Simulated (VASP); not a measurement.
A run of VASP 6.6.1 is set up as follows.

File INCAR:

```
PREC = Accurate
ENCUT = 520
EDIFF = 1E-6
ISMEAR = -1
SIGMA = 0.03
LREAL = F
LASPH = T
NELM = 100
ALGO = Normal
ISIF = 2
LWAVE = F
LCHARG = F
GGA = CA
NBANDS = 34
```

Contents of KPOINTS:

```
regular mesh
0
Gamma
  12 12 12
```

File POSCAR:

```
ZrGa3
1.0
   -1.9788594822      1.9788594822      4.3499029010
    1.9788594822     -1.9788594822      4.3499029010
    1.9788594822      1.9788594822     -4.3499029010
Zr Ga
1 3
Direct
    0.0000000000      0.0000000000      0.0000000000
    0.5000000000      0.5000000000      0.0000000000
    0.7500000000      0.2500000000      0.5000000000
    0.2500000000      0.7500000000      0.5000000000
```

Potentials or basis: VASP PAW LDA potentials, release 64 (Zr_sv, Ga_d).

The run is started by

```bash
$ cat potpaw_LDA.64/Zr_sv/POTCAR potpaw_LDA.64/Ga_d/POTCAR > POTCAR
$ mpirun -np 1 vasp_std > vasp.out
```

Task: What does it give for the band gap on the k mesh?

Result: Zero (an odd number of electrons rules out a gap without spin polarisation).

Task: What does it give for the pressure?

Result: -4.1 GPa.

Stress tensor (GPa, compression positive):
```
-7.35  0.00  0.00
 0.00 -7.35  0.00
 0.00  0.00  2.31
```

Caveat: the stress differs along the axes, from -7 to 2 GPa.

Timing: the LDA single point behind this (4 atoms in its input) needed 6.8 min of wall time on one MPI rank of Intel Xeon Platinum 8488C (Sapphire Rapids). The host was shared with other jobs, which can slow a run.
